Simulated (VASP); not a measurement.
Set up this calculation in VASP 6.6.1, as the native input.

| Item | Value |
| --- | --- |
| Task | single point |
| Functional | PBE |
| Dispersion | D3(BJ) |
| Potentials or basis | VASP PAW PBE potentials, release 64 (Al, Si, H) |
| Cutoff | 400 eV |
| k mesh | 3 × 3 × 1 |
| Occupations | gaussian, width 0.1 eV |
| Spin | no spin polarisation |
| Dipole correction | no |
| Further INCAR settings | ALGO = Normal; EDIFF = 1e-06; NBANDS = 44; NELMDL = -8 |

The structure of Al16SiH4 lies in POSCAR:

```
Al16SiH4
1.0
    5.7275650000      0.0000000000      0.0000000000
    2.8637820000      4.9602170000      0.0000000000
    0.0000000000      0.0000000000     20.0148060000
Al Si H
16 1 4
Direct
    0.0000000000      0.0000000000      0.0499630124
    0.4999999127      0.0000000000      0.0499630124
    0.0000000504      0.4999998992      0.0499630124
    0.5000001377      0.4999998992      0.0499630124
    0.1826928264      0.1378254218      0.1662514241
    0.6766198949      0.1423256281      0.1655817698
    0.1870571364      0.6353542597      0.1666852529
    0.6772998150      0.6451951598      0.1653854651
   -0.1426377974      0.2942365223      0.2809126404
    0.3612893081      0.2938631516      0.2848678124
   -0.1495312217      0.7972945538      0.2818619876
    0.3633535320      0.7917044758      0.2846846480
    0.0263349753     -0.0437632063      0.3942692225
    0.5386882761     -0.0522543671      0.4080321338
    0.0250111578      0.4527872470      0.3949588120
    0.5379760654      0.4458129554      0.4053657078
    0.4172802781      0.4790598879      0.5265864680
    0.5828501465      0.9169056515      0.4881787513
    0.2464479885      0.3556164982      0.5428674153
    0.6681046606      0.3444155770      0.5685485035
    0.2572186590      0.7700255856      0.5465123169
```

One way to write it, as run:

INCAR

```
  PREC = Accurate
  ENCUT = 400
  EDIFF = 1E-6
  ISMEAR = 0
  SIGMA = 0.1
  LREAL = F
  LASPH = T
  NELM = 120
  ALGO = Normal
  ISIF = 2
  LWAVE = F
  LCHARG = F
  GGA = PE
  IVDW = 12
  NBANDS = 44
  GGA_COMPAT = F
  NELMDL = -8
```

KPOINTS

```
Automatic mesh
0
Gamma
  3 3 1
```

Potentials or basis: VASP PAW PBE potentials, release 64 (Al, Si, H).

Command:

```bash
$ cat potpaw_PBE.64/Al/POTCAR potpaw_PBE.64/Si/POTCAR potpaw_PBE.64/H/POTCAR > POTCAR
$ mpirun -np 1 vasp_std > vasp.out
```

Results of the run:

The largest force is 0.107 eV/Å. The band gap on the k mesh is zero (bands 28 and 29 overlap by 0.14 eV) and the dispersion energy per atom is -0.215 eV.

Caveat: the k points lie up to 0.42 Å⁻¹ apart; there is no dipole correction, which matters where the two faces differ.

Wall time 4.4 min on 1 thread of Intel Xeon 8481C, on a shared host, peak memory 0.55 GiB.
